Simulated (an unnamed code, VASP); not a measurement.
**Two plane-wave programs on Br**

```
CELL_PARAMETERS angstrom
3.22129 0.00000 0.00000
-1.61065 2.78972 0.00000
0.00000 0.00000 4.33320
ATOMIC_POSITIONS crystal
Br 0.33333 0.66667 0.00000
Br 0.66667 0.33333 0.00000
```

Alike in both runs: task relaxation of cell and atoms; functional PBE; k mesh 6 × 6 × 4; occupations gaussian, width 0.1 eV; no spin polarisation.

|  | VASP | unnamed code |
| --- | --- | --- |
| version | VASP 6.6.1 | unnamed code |
| potentials or method | VASP PAW PBE potentials, release 64 (Br), cutoff 600 eV | scalar-relativistic, plane waves, PAW |
| valence electrons in the cell | 14 | 14 |

The unnamed code gave:

- gap on the k mesh at the Fermi level, each at its own relaxed structure (eV): none
- relaxed volume (Å³/atom): 46.95
- relaxed cell length with the largest relative difference (Å): 4.497

Question: What did VASP give for the same quantities?

Answer: gap on the k mesh at the Fermi level, each at its own relaxed structure (eV): none; relaxed volume (Å³/atom): 47.99; relaxed cell length with the largest relative difference (Å): 4.603.

A gap of «none» marks a metal or a gap that the smearing closes.

The k mesh is coarse, so the values compare programs but aren't converged. Noted on VASP's run: the volume moved by over 15 %.

Run times:

|  | VASP | unnamed code |
| --- | --- | --- |
| wall time | not given | 27 s |
| run on | 1 core | 1 thread |
| processor | Intel Xeon 6975P-C | Arm Neoverse N1 |
| launch command | `mpirun -np 1 vasp_std > vasp.out` | `dft run input.yaml --threads 1 --pin off --max-ram 2560MiB --backend cpu --events-out ev --progress --plain --runs-dir out` |

Each time is that of a single run on a host shared with other jobs, which can slow it. The unnamed code's time covers its whole relaxation, of 16 steps. The unnamed code was a development build.
